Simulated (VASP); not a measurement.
The system is Ti.

```
Ti
1.0
     0.00000    2.84000    2.84000
     2.84000    0.00000    2.84000
     2.84000    2.84000    0.00000
Ti
2
Direct
  0.00000 0.00000 0.00000
  0.25000 0.25000 0.25000
```

This isn't the form of Ti at room conditions, which is hcp.

* Program: VASP 6.6.1
* Task: relaxation of cell and atoms
* Functional: PBEsol
* Potentials or basis: VASP PAW PBE potentials, release 64 (Ti_sv)
* Cutoff: 500 eV
* k mesh: 5 × 5 × 5
* Occupations: methfessel-paxton, width 0.1 eV
* Spin: no spin polarisation

At the start: pressure -2.6 GPa; volume 22.91 Å³/atom.

**Question.** Where does the relaxation end?

**Answer.** Over 5 steps the energy falls by 17.7 meV/atom and the volume is 20.82 Å³/atom (-9.1 %); space group Fd-3m (No. 227, to 0.1 Å) before and after.

The path:
| step | energy change (eV) | largest force (eV/Å) | pressure (GPa) | volume (Å³) |
| --- | --- | --- | --- | --- |
| 1 | 0.0000 | 0.0000 | -2.63 | 45.81 |
| 2 | -0.0273 | 0.0000 | -1.24 | 43.37 |
| 3 | -0.0354 | 0.0000 | 0.24 | 41.47 |
| 4 | -0.0354 | 0.0000 | -0.14 | 41.76 |
| 5 | -0.0355 | 0.0000 | -0.02 | 41.65 |

Final structure:
```yaml
crystal:
  lattice:
    - [0.00000, 2.75123, 2.75123]
    - [2.75123, 0.00000, 2.75123]
    - [2.75123, 2.75123, 0.00000]
  atoms:
    - { symbol: Ti, position: [0.00000, 0.00000, 0.00000] }
    - { symbol: Ti, position: [0.25000, 0.25000, 0.25000] }
```

Caveat: the k points lie up to 0.40 Å⁻¹ apart in the final cell; the PAW data sets were made with another functional, which shifts forces and pressure a little.

Cost: the PBEsol cell relaxation behind this (2 atoms in its input) took 51 s of wall time on one MPI rank of Intel Xeon 8481C. The command was `mpirun -np 1 vasp_std > vasp.out`. The host was shared with other jobs.
